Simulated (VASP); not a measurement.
# Yb (Fm-3m) in VASP: further runs

Aim: see how the results for Yb move with the level of theory and the settings. Levels: PBE0, PBE. Tasks: single point.

Program: VASP 6.6.1. These are calculated values, not measurements. Logs are shortened: lines on timing, memory, paths and dates and some standing lists are left out, and cuts for length are marked.

### Step 1. The cell of the first run

Symmetry: Fm-3m, No. 225, cubic system. Conventional cell: a = 5.223 Å, b = 5.223 Å, c = 5.223 Å, α = 90.00°, β = 90.00°, γ = 90.00°. Yb (site symmetry m-3m) has 12 Yb at 3.69 Å within 4.9 Å.

### Step 2. Single point, PBE0, collinear spin, ferromagnetic start

POSCAR

```
Yb
1.0
    0.0000000000      2.6115834222      2.6115834222
    2.6115834222      0.0000000000      2.6115834222
    2.6115834222      2.6115834222      0.0000000000
Yb
1
Direct
    0.0000000000      0.0000000000      0.0000000000
```

INCAR.step1

```
PREC = Accurate
ENCUT = 520
EDIFF = 1E-5
ISMEAR = -1
SIGMA = 0.1
LREAL = F
LASPH = T
NELM = 200
ALGO = Normal
ISIF = 2
LWAVE = T
LCHARG = F
ISPIN = 2
MAGMOM = 1
LORBIT = 11
LMAXMIX = 6
GGA = PE
NBANDS = 22
GGA_COMPAT = F
```

INCAR.step2

```
PREC = Accurate
ENCUT = 520
EDIFF = 1E-6
ISMEAR = -1
SIGMA = 0.1
LREAL = F
LASPH = T
NELM = 200
ALGO = Normal
ISIF = 2
LWAVE = F
LCHARG = F
ISPIN = 2
MAGMOM = 1
LORBIT = 11
LMAXMIX = 6
GGA = PE
LHFCALC = T
AEXX = 0.25
PRECFOCK = Normal
ISTART = 1
NBANDS = 22
GGA_COMPAT = F
```

KPOINTS

```
Automatic mesh
0
Gamma
  5 5 5
```

Potentials or basis: VASP PAW PBE potentials, release 64 (Yb).

The run is started by

```sh
$ cat potpaw_PBE.64/Yb/POTCAR > POTCAR
$ cp INCAR.step1 INCAR
$ mpirun -np 1 vasp_std > vasp.out
$ cp INCAR.step2 INCAR
$ mpirun -np 1 vasp_std > vasp.out
```

OUTCAR:

```text
PREC = Accurate
   ENCUT = 520
   EDIFF = 1E-6
   ISMEAR = -1
   LREAL = F
   LASPH = T
   NELM = 200
   ISIF = 2
   ISPIN = 2
   LORBIT = 11
   GGA = PE
   LHFCALC = T
   AEXX = 0.25
   PRECFOCK = Normal
   ISTART = 1

 ion  position               nearest neighbor table
   1  0.000  0.000  0.000-

  LATTYP: Found a face centered cubic cell.
 ALAT       =     5.2231668444

  Lattice vectors:

 A1 = (   0.0000000000,   2.6115834222,   2.6115834222)
 A2 = (   2.6115834222,   0.0000000000,   2.6115834222)
 A3 = (   2.6115834222,   2.6115834222,   0.0000000000)

Analysis of symmetry for initial positions (statically):
=====================================================================
 Subroutine PRICEL returns:
 Original cell was already a primitive cell.

 Routine SETGRP: Setting up the symmetry group for a
 face centered cubic supercell.

 Subroutine GETGRP returns: Found 48 space group operations
 (whereof 48 operations were pure point group operations)
 out of a pool of 48 trial point group operations.

The static configuration has the point symmetry O_h .

Analysis of symmetry for dynamics (positions and initial velocities):
=====================================================================
 Subroutine PRICEL returns:
 Original cell was already a primitive cell.

 Routine SETGRP: Setting up the symmetry group for a
 face centered cubic supercell.

 Subroutine GETGRP returns: Found 48 space group operations
 (whereof 48 operations were pure point group operations)
 out of a pool of 48 trial point group operations.

The dynamic configuration has the point symmetry O_h .

Analysis of structural, dynamic, and magnetic symmetry:
=====================================================================
 Subroutine PRICEL returns:
 Original cell was already a primitive cell.

 Routine SETGRP: Setting up the symmetry group for a
 face centered cubic supercell.

 Subroutine GETGRP returns: Found 48 space group operations
 (whereof 48 operations were pure point group operations)
 out of a pool of 48 trial point group operations.

The overall configuration has the point symmetry O_h .

 Subroutine INISYM returns: Found 48 space group operations
 (whereof 48 operations are pure point group operations),
 and found     1 'primitive' translations

----------------------------------------------------------------------------------------

                                     Primitive cell

  volume of cell :      35.6239

  direct lattice vectors                    reciprocal lattice vectors
     0.000000000  2.611583422  2.611583422    -0.191454730  0.191454730  0.191454730
     2.611583422  0.000000000  2.611583422     0.191454730 -0.191454730  0.191454730
     2.611583422  2.611583422  0.000000000     0.191454730  0.191454730 -0.191454730

  length of vectors
     3.693336695  3.693336695  3.693336695     0.331609320  0.331609320  0.331609320

  position of ions in fractional coordinates (direct lattice)
     0.000000000  0.000000000  0.000000000

  ion indices of the primitive-cell ions
   primitive index   ion index
                 1           1

----------------------------------------------------------------------------------------

 KPOINTS: Automatic mesh

Automatic generation of k-mesh.
 Grid dimensions read from file:
 generate k-points for:    5    5    5

 Generating k-lattice:

  Cartesian coordinates                     Fractional coordinates (reciprocal lattice)
    -0.038290946  0.038290946  0.038290946     0.200000000  0.000000000  0.000000000
     0.038290946 -0.038290946  0.038290946     0.000000000  0.200000000  0.000000000
     0.038290946  0.038290946 -0.038290946     0.000000000  0.000000000  0.200000000

  Length of vectors
     0.066321864  0.066321864  0.066321864

  Shift w.r.t. Gamma in fractional coordinates (k-lattice)
     0.000000000  0.000000000  0.000000000

 Subroutine IBZKPT returns following result:
 ===========================================

 Found     10 irreducible k-points:

 Following reciprocal coordinates:
            Coordinates               Weight
  0.000000  0.000000  0.000000      1.000000
  0.200000  0.000000  0.000000      8.000000
  0.400000  0.000000  0.000000      8.000000
  0.200000  0.200000  0.000000      6.000000
  0.400000  0.200000  0.000000     24.000000
 -0.400000  0.200000  0.000000     24.000000
 -0.200000  0.200000  0.000000     12.000000
  0.400000  0.400000  0.000000      6.000000
 -0.400000  0.400000  0.000000     12.000000
 -0.400000  0.400000  0.200000     24.000000
   k-points           NKPTS =     10   k-points in BZ     NKDIM =    125   number of bands    NBANDS=     22
   number of dos      NEDOS =    301   number of ions     NIONS =      1
   total plane-waves  NPLWV =  21952
   dimension x,y,z NGX =    28 NGY =   28 NGZ =   28
   dimension x,y,z NGXF=    56 NGYF=   56 NGZF=   56
   ions per type =               1
   NGX,Y,Z   is equivalent  to a cutoff of  12.60, 12.60, 12.60 a.u.
   NGXF,Y,Z  is equivalent  to a cutoff of  25.21, 25.21, 25.21 a.u.
 SYSTEM =  unknown system
   PREC   = accura    normal or accurate (medium, high low for compatibility)
   ISTART =      1    job   : 0-new  1-cont  2-samecut
   ICHARG =      0    charge: 1-file 2-atom 10-const
   ISPIN  =      2    spin polarized calculation?
   LNONCOLLINEAR =      F non collinear calculations
   LSORBIT =      F    spin-orbit coupling
   LASPH  =      T    aspherical Exc in radial PAW
   ENCUT  =  520.0 eV  38.22 Ry    6.18 a.u.   6.87  6.87  6.87*2*pi/ulx,y,z
   NELM   =    200;   NELMIN=  2; NELMDL=  0     # of ELM steps
   EDIFF  = 0.1E-05   stopping-criterion for ELM
   LREAL  =      F    real-space projection
   EDIFFG = 0.1E-04   stopping-criterion for IOM
   NSW    =      0    number of steps for IOM
   IBRION =     -1    ionic relax: 0-MD 1-quasi-New 2-CG
   NFREE  =      0    steps in history (QN), initial steepest desc. (CG)
   ISIF   =      2    stress and relaxation
   ISYM   =      3    0-nonsym 1-usesym 2-fastsym
   POTIM  = 0.5000    time-step for ionic-motion
   TEBEG  =    0.0;   TEEND  =   0.0 temperature during run
   PSTRESS=    0.0 pullay stress
   NELECT =      24.0000    total number of electrons
   NUPDOWN=      -1.0000    fix difference up-down
   EMIN   =  10.00;   EMAX   =-10.00  energy-range for DOS
   EFERMI =   0.00;   METHOD = LEGACY
   ISMEAR =    -1;   SIGMA  =   0.10  broadening in eV -4-tet -1-fermi 0-gaus
   EFERMI_NEDOS =   21; number of points for ismear=-14 and -15
   IALGO  =     38    algorithm
   IMIX   =      1    mixing-type and parameters
     AMIX     =   0.40;   BMIX     =  1.00
     AMIX_MAG =   1.60;   BMIX_MAG =  1.00
  volume/ion in A,a.u.               =      35.62       240.40
  Fermi-wavevector in a.u.,A,eV,Ry     =   1.435152  2.712045 28.023407  2.059662
  Thomas-Fermi vector in A             =   2.554482
   LORBIT       =     11    0 simple, 1 ext, 2 COOP (PROOUT), +10 PAW based schemes
   GGA     = PE    functional components
   LHFCALC =     T    Hartree Fock is set to
   PRECFOCK=normal    Normal, Fast or Accurate (Low or Medium for compatibility)
   ENCUT4O =  -1.0   cutoff for four orbital integrals eV
   NKREDX  =     1    reduce k-point grid by
   NKREDY  =     1    reduce k-point grid by
   NKREDZ  =     1    reduce k-point grid by
   AEXX    =    0.2500 exact exchange contribution
   HFSCREEN=    0.0000 screening length (either q_TF or 0.3 A-1)
   HFSCREENC=   0.0000 screening length for correlation (either q_TF or 0.3 A-1)
   ENCUTFOCK=  -1.0 apply spherical cutoff to Coloumb kernel
   IVDW    =     0    specifies the selected vdW correction
   LEPSILON=     F    determine dielectric tensor
   LRPA    =     F    only Hartree local field effects (RPA)
 spin polarized calculation
  energy-cutoff  :      520.00
  volume of cell :       35.62
 maximum number of plane-waves:       966
  NGX = 24; NGY = 24; NGZ = 24

 number of electron      24.0000014 magnetization       0.0000095

 number of electron      24.0000014 magnetization      -0.0000057

 Free energy of the ion-electron system (eV)
  ---------------------------------------------------
  ext. energy  EPLUGINS =         0.00000000
  ---------------------------------------------------
  free energy    TOTEN  =        -5.15064634 eV

  energy without entropy =       -5.15024804  energy(sigma->0) =       -5.15044719

 E-fermi :   1.4913     XC(G=0):  -7.4087

 val. band max:        0.7387150742   @ k =  -0.4000   0.4000   0.0000
 cond. band min:       2.2351144956   @ k =  -0.4000   0.2000   0.0000
 fundamental gap:      1.4963994214
 Fermi energy:         1.4912857033

 spin component 1

 k-point     1 :       0.0000    0.0000    0.0000
  band No.  band energies     occupation
      1     -52.6367      1.00000
      2     -23.6529      1.00000
      3     -23.6529      1.00000
      4     -23.6529      1.00000
      5      -4.7812      1.00000
      6      -0.4025      1.00000
[... 14 lines left out ...]
     21      15.0969      0.00000
     22      16.8332      0.00000
[... 201 lines left out ...]
 k-point    10 :      -0.4000    0.4000    0.2000
  band No.  band energies     occupation
      1     -52.6099      1.00000
      2     -23.9714      1.00000
      3     -23.8699      1.00000
      4     -23.7786      1.00000
      5      -0.4085      1.00000
      6      -0.3514      1.00000
[... 14 lines left out ...]
     21      17.1234      0.00000
     22      19.0258      0.00000
 Fermi energy:         1.4912857033

 spin component 2

 k-point     1 :       0.0000    0.0000    0.0000
  band No.  band energies     occupation
      1     -52.6367      1.00000
      2     -23.6529      1.00000
      3     -23.6529      1.00000
      4     -23.6529      1.00000
      5      -4.7812      1.00000
      6      -0.4025      1.00000
[... 14 lines left out ...]
     21      15.0969      0.00000
     22      16.8332      0.00000
[... 202 lines left out ...]
  band No.  band energies     occupation
      1     -52.6099      1.00000
      2     -23.9714      1.00000
      3     -23.8699      1.00000
      4     -23.7786      1.00000
      5      -0.4085      1.00000
      6      -0.3515      1.00000
[... 14 lines left out ...]
     21      17.1234      0.00000
     22      19.0258      0.00000

------------------------ aborting loop because EDIFF is reached ----------------------------------------

  FORCE on cell =-STRESS in cart. coord.  units (eV):
  Direction    XX          YY          ZZ          XY          YZ          ZX
  --------------------------------------------------------------------------------------
  -------------------------------------------------------------------------------------
  Total        0.1740390      0.1740390      0.1740390      0.0000000      0.0000000     -0.0000000
  in kB        7.8273637      7.8273637      7.8273637      0.0000000      0.0000000     -0.0000000
  external PRESSURE =       7.8273637 kB  Pullay stress =       0.0000000 kB

 VOLUME and BASIS-vectors are now :
 -----------------------------------------------------------------------------
  energy-cutoff  :      520.00
  volume of cell :       35.62
      direct lattice vectors                 reciprocal lattice vectors
     0.000000000  2.611583422  2.611583422    -0.191454730  0.191454730  0.191454730
     2.611583422  0.000000000  2.611583422     0.191454730 -0.191454730  0.191454730
     2.611583422  2.611583422  0.000000000     0.191454730  0.191454730 -0.191454730

 POSITION                                       TOTAL-FORCE (eV/Angst)
 -----------------------------------------------------------------------------------
      0.00000      0.00000      0.00000         0.000000      0.000000     -0.000000
 -----------------------------------------------------------------------------------
    total drift:                                0.000004     -0.000001     -0.000006

  FREE ENERGIE OF THE ION-ELECTRON SYSTEM (eV)
  ---------------------------------------------------
  free  energy   TOTEN  =        -5.1506463362 eV

  energy  without entropy=       -5.1502480450  energy(sigma->0) =       -5.15044719

 total charge

# of ion       s       p       d       f       tot
--------------------------------------------------
    1        2.207   6.049   0.200  13.785  22.240

 magnetization (x)

# of ion       s       p       d       f       tot
--------------------------------------------------
    1       -0.000   0.000   0.000   0.000   0.000
```

It took 2 h on 1 thread of Intel Xeon 8259CL, shared host; peak memory 0.21 GiB.

The run converged, but its numbers aren't listed here, since they failed a check.

Caveat: the k points lie up to 0.42 Å⁻¹ apart; the mesh shows a gap though the element is a metal; the PAW data sets were made with another functional, which shifts forces and pressure a little; spin-orbit coupling is left out, which moves the levels of the heavy elements.

### Step 3. Single point, PBE, collinear spin, ferromagnetic start

INCAR

```
ALGO = Normal
EDIFF = 1E-7
ENCUT = 520
GGA = PE
ISIF = 2
ISMEAR = -1
ISPIN = 2
LASPH = T
LCHARG = T
LELF = T
LMAXMIX = 6
LORBIT = 11
LREAL = F
LVHAR = T
LWAVE = F
MAGMOM = 1
NBANDS = 22
NELM = 150
PREC = Accurate
SIGMA = 0.05
```

KPOINTS

```
k-points
0
Gamma
  10 10 10
```

POSCAR is that of step 2.

Potentials or basis: VASP PAW PBE potentials, release 64 (Yb).

The run is started by

```sh
$ cat potpaw_PBE.64/Yb/POTCAR > POTCAR
$ mpirun -np 1 vasp_std > vasp.out
```

Wall time 4.3 min (1 thread of Intel Xeon Platinum 8259CL at 2.50GHz (Skylake/Cascade Lake), shared host); peak memory 0.23 GiB.

Results (log left out):

```
Free energy                                           : -3.5717 eV
Pressure                                              : -0.2 GPa
Band gap on the k mesh                                : zero (filled and empty bands overlap)
Net moment                                            : 0.00 μB per cell
Valence electrons inside the program's atomic spheres : Yb 22.10
```

Levels at points of the mesh, in eV from the Fermi level:
Spin up:
```
           k point  band 9  band 10  band 11  band 12  band 13  band 14  band 15  band 16
(0.00, 0.00, 0.00)   -0.40    -0.30    -0.30    -0.30     2.85     2.85     2.85     4.99
(0.50, 0.00, 0.00)   -0.41    -0.32    -0.32    -0.30     0.37     2.62     2.62     6.56
(0.50, 0.50, 0.00)   -0.40    -0.34    -0.33    -0.33     0.06     1.73     6.58     7.03
```
Spin down:
| k point | band 9 | band 10 | band 11 | band 12 | band 13 | band 14 | band 15 | band 16 |
| --- | --- | --- | --- | --- | --- | --- | --- | --- |
| (0.00, 0.00, 0.00) | -0.40 | -0.30 | -0.30 | -0.30 | 2.85 | 2.85 | 2.85 | 4.99 |
| (0.50, 0.00, 0.00) | -0.41 | -0.32 | -0.32 | -0.30 | 0.37 | 2.62 | 2.62 | 6.56 |
| (0.50, 0.50, 0.00) | -0.40 | -0.34 | -0.33 | -0.33 | 0.06 | 1.73 | 6.58 | 7.03 |

Caveat: spin-orbit coupling is left out, which moves the levels of the heavy elements. The state reached can hang on the start; a lower one may exist.

[end of part 1 of 2]

The gap in the log of VASP goes by the Fermi energy; the results here count the filled bands.